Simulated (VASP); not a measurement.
Runs of VASP 6.6.1 on Cd2TeO. The structure is trigonal, space group R-3m (No. 166). The conventional cell has a = 3.778 Å, b = 3.778 Å, c = 19.256 Å, α = 90.00°, β = 90.00°, γ = 120.00°. O (site symmetry -3m) has 6 Cd at 2.48 Å within 3.3 Å. Te (site symmetry -3m) has 6 Cd at 2.98 Å and 6 Te at 3.78 Å and 6 O at 3.88 Å within 3.9 Å. Cd (site symmetry 3m) has 3 O at 2.48 Å and 3 Te at 2.98 Å and 3 Cd at 3.21 Å within 3.3 Å. 

| level | k mesh | smearing | gap on the mesh (eV) | pressure (GPa) | largest force (eV/Å) |
| --- | --- | --- | --- | --- | --- |
| PBEsol | 6 × 6 × 6 | methfessel-paxton 0.2 eV | none | -1.8 | 0.13 |
| PBEsol | 3 × 3 × 3 | fermi-dirac 0.02 eV | none | (b) | 0.29 |
| PBEsol | 8 × 8 × 1 | fermi-dirac 0.02 eV | none | (a) | 0.11 |
| PBEsol | 6 × 6 × 6 | methfessel-paxton 0.05 eV | none | -1.9 | 0.16 |
| PBEsol+D3(BJ) | 6 × 6 × 6 | fermi-dirac 0.02 eV | none | -4.7 | 0.16 |

Alike in all rows: task single point; potentials or basis VASP PAW PBE potentials, release 64 (O, Te, Cd); no spin polarisation; cell as given; cutoff (eV) 600.

**Question.** Estimate the missing entries.

**Answer.** (a) -2.0; (b) -1.0.

Caveats: some runs use coarse meshes; the PAW data sets were made with another functional, which shifts forces and pressure a little; spin-orbit coupling is left out, which moves the levels of the heavy elements; semilocal functionals underestimate gaps, and a narrow one can read as zero (at least some runs); the cell stands under tension (at least some runs).

A k mesh can miss the band edges, and the runs leave out spin-orbit coupling on Cd, Te.

A gap of «none» marks levels without a gap at the run's occupations.

Wall time of the runs with 4 atoms in the input: PBEsol+D3(BJ) single point, 2.8 min; PBEsol single point (4 runs), 86 s to 4.2 min each. They ran on one MPI rank of Intel Xeon (Emerald Rapids). Launch command: `mpirun -np 1 vasp_std > vasp.out`. This isn't a like-for-like benchmark. The hosts were shared with other jobs, which can slow a run.
